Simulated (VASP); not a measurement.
Runs of VASP 6.6.1 on Cr. The structure is that of space group Im-3m (No. 229), or close to it. The cells are those of the table. 

| cell | gap on the mesh (eV) | pressure (GPa) |
| --- | --- | --- |
| a = 2.539 Å, angles 108.8, 108.8, 110.8°, 1 atom | none | -26.9 |
| a = 2.560 Å, angles 109.5°, 1 atom | none | (a) |
| a = 2.519 Å, angles 110.1, 110.1, 108.1°, 1 atom | none | (b) |
| a = 2.540 Å, angles 110.8, 110.8, 106.8°, 1 atom | none | -26.6 |
| a = 2.477 Å, angles 108.8, 108.8, 110.8°, 1 atom | none | -12.4 |
| a = 2.457 Å, angles 108.1, 108.1, 112.2°, 1 atom | none | -5.8 |
| a = 2.414 Å, angles 108.8, 108.8, 110.9°, 1 atom | none | (c) |
| a = 2.581 Å, angles 110.1, 110.1, 108.2°, 1 atom | none | -33.6 |

Alike in all rows: task single point; level PBEsol; potentials or basis VASP PAW PBE potentials, release 64 (Cr_pv); no spin polarisation; k mesh 24 × 24 × 24; cutoff (eV) 520; smearing gaussian 0.15 eV.

Problem. Fill in the values left out.

Solution. (a) -30.6; (b) -22.8; (c) 8.3.

Caveats: the PAW data sets were made with another functional, which shifts forces and pressure a little; the run has no spin polarisation.

A gap of «none» marks levels without a gap at the run's occupations.

Cost: 8 timed runs behind this (PBEsol single point) took 65 s to 2.3 min of wall time each (median 77 s), on one MPI rank of Intel Xeon Platinum 8375C (Ice Lake) or Intel Xeon Platinum 8488C (Sapphire Rapids). Launch command: `mpirun -np 1 vasp_std > vasp.out`. The hosts were shared, so the times are rough.
